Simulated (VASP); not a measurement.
# HfSi (zincblende type) (F-43m) in VASP: further runs, part 2 of 2

VASP 6.6.1. The steps go on from the part before.

### Step 3. Single point, PBE

INCAR reads:

```
ALGO = Normal ; EDIFF = 1E-6
ENCUT = 520 ; GGA = PE
ISIF = 2 ; ISMEAR = -1
LASPH = True ; LCHARG = True
LELF = True ; LREAL = False
LVHAR = True ; LWAVE = False
NBANDS = 14 ; NELM = 80
PREC = Accurate ; SIGMA = 0.1
```

KPOINTS reads:

```
k-points
0
Gamma
  11 11 11
```

POSCAR reads:

```
HfSi
1.0
    0.0000000000      2.8931200138      2.8931200138
    2.8931200138      0.0000000000      2.8931200138
    2.8931200138      2.8931200138      0.0000000000
Hf Si
1 1
Direct
    0.0000000000      0.0000000000      0.0000000000
    0.2500000000      0.2500000000      0.2500000000
```

Potentials or basis: VASP PAW PBE potentials, release 64 (Hf_pv, Si).

Run with:

```
$ cat potpaw_PBE.64/Hf_pv/POTCAR potpaw_PBE.64/Si/POTCAR > POTCAR
$ mpirun -np 1 vasp_std > vasp.out
```

OUTCAR:

```text
EDIFF = 1E-6
   ENCUT = 520
   GGA = PE
   ISIF = 2
   ISMEAR = -1
   LASPH = True
   LREAL = False
   NELM = 80
   PREC = Accurate

 ion  position               nearest neighbor table
   1  0.000  0.000  0.000-   2 2.51   2 2.51   2 2.51   2 2.51
   2  0.250  0.250  0.250-   1 2.51   1 2.51   1 2.51   1 2.51

  LATTYP: Found a face centered cubic cell.
 ALAT       =     5.7862400276

  Lattice vectors:

 A1 = (   0.0000000000,   2.8931200138,   2.8931200138)
 A2 = (   2.8931200138,   0.0000000000,   2.8931200138)
 A3 = (   2.8931200138,   2.8931200138,   0.0000000000)

Analysis of symmetry for initial positions (statically):
=====================================================================
 Subroutine PRICEL returns:
 Original cell was already a primitive cell.

 Routine SETGRP: Setting up the symmetry group for a
 face centered cubic supercell.

 Subroutine GETGRP returns: Found 24 space group operations
 (whereof 24 operations were pure point group operations)
 out of a pool of 48 trial point group operations.

The static configuration has the point symmetry T_d .

[... 173 lines left out ...]
      6       2.1153      2.00000
      7       2.1153      2.00000
      8       5.3723      0.00000
      9       5.3723      0.00000
     10       8.3043      0.00000
     11      10.8514      0.00000
     12      10.8514      0.00000
     13      10.8514      0.00000
     14      13.2741      0.00000
[... 377 lines left out ...]
      1     -27.0023      2.00000
      2     -26.9813      2.00000
      3     -26.9712      2.00000
      4      -4.0752      2.00000
      5       1.1675      2.00000
      6       2.2467      2.00000
      7       2.5568      1.99994
      8       4.8002      0.00001
      9       5.7213      0.00000
     10       7.3787      0.00000
     11       9.3934      0.00000
     12      10.8388      0.00000
     13      11.3779      0.00000
     14      11.4341      0.00000

 [... further k-points ...]

------------------------ aborting loop because EDIFF is reached ----------------------------------------

  FORCE on cell =-STRESS in cart. coord.  units (eV):
  Direction    XX          YY          ZZ          XY          YZ          ZX
  --------------------------------------------------------------------------------------
  -------------------------------------------------------------------------------------
  Total        3.3381347      3.3381347      3.3381347     -0.0000000     -0.0000000     -0.0000000
  in kB      110.4294973    110.4294973    110.4294973     -0.0000000     -0.0000000     -0.0000000
  external PRESSURE =     110.4294973 kB  Pullay stress =       0.0000000 kB

 VOLUME and BASIS-vectors are now :
 -----------------------------------------------------------------------------
  energy-cutoff  :      520.00
  volume of cell :       48.43
      direct lattice vectors                 reciprocal lattice vectors
     0.000000000  2.893120014  2.893120014    -0.172823802  0.172823802  0.172823802
     2.893120014  0.000000000  2.893120014     0.172823802 -0.172823802  0.172823802
     2.893120014  2.893120014  0.000000000     0.172823802  0.172823802 -0.172823802

 POSITION                                       TOTAL-FORCE (eV/Angst)
 -----------------------------------------------------------------------------------
      0.00000      0.00000      0.00000         0.000000      0.000000      0.000000
      1.44656      1.44656      1.44656        -0.000000     -0.000000     -0.000000
 -----------------------------------------------------------------------------------
    total drift:                               -0.000000     -0.000000     -0.000000

  FREE ENERGIE OF THE ION-ELECTRON SYSTEM (eV)
  ---------------------------------------------------
  free  energy   TOTEN  =       -14.1172988275 eV

  energy  without entropy=      -14.0845673368  energy(sigma->0) =      -14.10093308
```

It took 34 s on 1 thread of Intel Xeon 8259CL, shared host; peak memory 0.19 GiB.

What came out:

| Item | Value |
| --- | --- |
| Free energy | -14.1173 eV |
| Pressure | 11.0 GPa |
| Band gap on the k mesh | zero (bands 7 and 8 overlap by 0.06 eV) |

Caveat: the cell stands under pressure; spin-orbit coupling is left out, which moves the levels of the heavy elements.

### Step 4. Relaxation of cell and atoms, PBE, target pressure 11 GPa, at which the enthalpy is minimised

This run uses another cell than the first one, of 20.77 Å³/atom.

INCAR reads:

```
ALGO = Normal
EDIFF = 1E-6
EDIFFG = -0.005
ENCUT = 600
GGA = PE
IBRION = 2
ISIF = 3
ISMEAR = -1
LASPH = True
LCHARG = False
LREAL = False
LWAVE = False
NELM = 100
NSW = 60
PREC = Accurate
PSTRESS = 110.0
SIGMA = 0.1
```

KPOINTS is that of step 3.

POSCAR reads:

```
HfSi
1.0
    0.0000000000      2.7486589023      2.7486589023
    2.7486589023      0.0000000000      2.7486589023
    2.7486589023      2.7486589023      0.0000000000
Hf Si
1 1
Direct
    0.0000000000      0.0000000000      0.0000000000
    0.2500000000      0.2500000000      0.2500000000
```

Run with:

```
$ cat potpaw_PBE.64/Hf_pv/POTCAR potpaw_PBE.64/Si/POTCAR > POTCAR
$ mpirun -np 1 vasp_std > vasp.out
```

It took 2.8 min on 1 thread of Intel Xeon 8259CL, shared host; peak memory 0.21 GiB.

The run converged. Its results:

| Quantity | Value |
| --- | --- |
| Free energy | -14.1189 eV |
| Relaxed volume | 24.23 Å³/atom |
| Relaxed cell | a = 4.092 Å, b = 4.092 Å, c = 4.092 Å, α = 60.00°, β = 60.00°, γ = 60.00° |
| Space group after relaxing (to 0.1 Å) | F-43m (No. 216) |
| Energy change on relaxing (the run minimises the enthalpy) | -427.7 meV/atom |
| Ionic steps | 18 |
| Pressure after relaxing | 11.0 GPa |
| Band gap on the k mesh | zero (bands 7 and 8 overlap by 0.06 eV) |

The path:
| step | energy change (eV) | largest force (eV/Å) | pressure (GPa) | volume (Å³) |
| --- | --- | --- | --- | --- |
| 1 | 0.0000 | 0.0000 | 30.51 | 41.53 |
| 2 | -1.0346 | 0.0000 | -3.41 | 58.66 |
| 3 | -0.8746 | 0.0000 | 10.41 | 48.75 |
| 4 | -0.8572 | 0.0000 | 10.94 | 48.49 |
| 5 | -0.8471 | 0.0000 | 11.24 | 48.34 |
| 6 | -0.8473 | 0.0000 | 11.25 | 48.34 |
| 7 | -0.8480 | 0.0000 | 11.22 | 48.35 |
| 8 | -0.8480 | 0.0000 | 11.22 | 48.35 |
| 9 | -0.8480 | 0.0000 | 11.22 | 48.35 |
| 10 | -0.8481 | 0.0000 | 11.22 | 48.35 |
| 11 | -0.8482 | 0.0000 | 11.22 | 48.36 |
| 12 | -0.8483 | 0.0000 | 11.22 | 48.36 |
| 13 | -0.8486 | 0.0000 | 11.22 | 48.36 |
| 14 | -0.8492 | 0.0000 | 11.18 | 48.37 |
| 15 | -0.8503 | 0.0000 | 11.15 | 48.39 |
| 16 | -0.8526 | 0.0000 | 11.08 | 48.42 |
| 17 | -0.8572 | 0.0000 | 10.95 | 48.49 |
| 18 | -0.8554 | 0.0000 | 10.99 | 48.46 |

Final structure:
```
CELL_PARAMETERS angstrom
0.00000 2.89370 2.89370
2.89370 0.00000 2.89370
2.89370 2.89370 0.00000
ATOMIC_POSITIONS crystal
Hf 0.00000 0.00000 0.00000
Si 0.25000 0.25000 0.25000
```

Levels at points of the mesh, in eV from the Fermi level:
```csv
k point,band 4,band 5,band 6,band 7,band 8,band 9,band 10,band 11
"(0.00, 0.00, 0.00)",-8.68,-1.47,-1.47,-1.47,1.78,1.78,4.71,7.26
```

Caveat: the cell is relaxed towards a set pressure, so the run minimises the enthalpy, not the energy; the volume moved by over 15 % at a fixed basis, so the end points are rough; spin-orbit coupling is left out, which moves the levels of the heavy elements.

### Step 5. Relaxation of cell and atoms, PBE, target pressure 11 GPa, at which the enthalpy is minimised

INCAR reads:

```
PREC     = Accurate       # precision mode
ENCUT    = 600            # plane-wave cutoff, eV
EDIFF    = 1E-7           # SCF threshold, eV
ISMEAR   = -1             # smearing method
SIGMA    = 0.1            # smearing width, eV
LREAL    = False          # projectors in reciprocal space
LASPH    = True           # aspherical terms in the spheres
NELM     = 80             # most SCF steps
ALGO     = Normal         # electronic algorithm
ISIF     = 3              # what is computed and relaxed
LWAVE    = False          # write WAVECAR
LCHARG   = False          # write CHGCAR
GGA      = PE             # functional
IBRION   = 2              # ionic algorithm
NSW      = 32             # ionic steps
EDIFFG   = -0.005         # ionic threshold
PSTRESS  = 110.0
```

KPOINTS reads:

```
regular mesh
0
Gamma
  11 11 11
```

POSCAR reads:

```
HfSi
1.0
    0.0000000000      2.8936757278      2.8936757278
    2.8936757278      0.0000000000      2.8936757278
    2.8936757278      2.8936757278      0.0000000000
Hf Si
1 1
Direct
    0.0000000000      0.0000000000      0.0000000000
    0.2500000000      0.2500000000      0.2500000000
```

Run with:

```
$ cat potpaw_PBE.64/Hf_pv/POTCAR potpaw_PBE.64/Si/POTCAR > POTCAR
$ mpirun -np 1 vasp_std > vasp.out
```

Run time: 42 s. Hardware: 1 thread of Intel Xeon 8259CL, shared host; peak memory 0.23 GiB.

Results (log left out):

```
Free energy             : -14.1193 eV
Pressure after relaxing : 11.0 GPa
Band gap on the k mesh  : zero (bands 7 and 8 overlap by 0.06 eV)
```

Final structure:
```cif
data_structure
_symmetry_space_group_name_H-M 'P 1'
_symmetry_Int_Tables_number 1
_cell_length_a 4.0923
_cell_length_b 4.0923
_cell_length_c 4.0923
_cell_angle_alpha 60.000
_cell_angle_beta 60.000
_cell_angle_gamma 60.000
_cell_volume 48.46
loop_
_atom_site_label
_atom_site_type_symbol
_atom_site_fract_x
_atom_site_fract_y
_atom_site_fract_z
_atom_site_occupancy
Hf1 Hf 0.00000 0.00000 0.00000 1
Si1 Si 0.25000 0.25000 0.25000 1
```

Levels at points of the mesh, in eV from the Fermi level:
```
           k point  band 3  band 4  band 5  band 6  band 7  band 8  band 9  band 10  band 11
(0.00, 0.00, 0.00)  -30.56   -8.68   -1.47   -1.47   -1.47    1.78    1.78     4.71     7.26
```

Caveat: the relaxation stopped at its first step, so nothing moved; the cell is relaxed towards a set pressure, so the run minimises the enthalpy, not the energy; spin-orbit coupling is left out, which moves the levels of the heavy elements.

### Step 6. Summary

| task | cell | cutoff (eV) | gap on the mesh (eV) | pressure (GPa) |
| --- | --- | --- | --- | --- |
| single point | a = 4.092 Å, angles 60.0°, 2 atoms | 520 | none | 11.0 |
| single point | a = 4.091 Å, angles 60.0°, 2 atoms | 520 | none | 11.0 |
| relaxation of cell and atoms | relaxed to 11 GPa from a = 3.887 Å, angles 60.0°, 2 atoms | 600 | none | 11.0 |
| relaxation of cell and atoms | relaxed to 11 GPa from a = 4.092 Å, angles 60.0°, 2 atoms | 600 | none | 11.0 |

Alike in all rows: level PBE; potentials or basis VASP PAW PBE potentials, release 64 (Hf_pv, Si); no spin polarisation; k mesh 11 × 11 × 11; smearing fermi-dirac 0.1 eV.

Caveats: spin-orbit coupling is left out, which moves the levels of the heavy elements; the cell stands under pressure (at least some runs); the cell is relaxed towards a set pressure, so the run minimises the enthalpy, not the energy (at least some runs); the volume moved by over 15 % at a fixed basis, so the end points are rough (at least some runs); the relaxation stopped at its first step, so nothing moved (at least some runs).

Absolute energies hang on the potentials; compare differences alone.
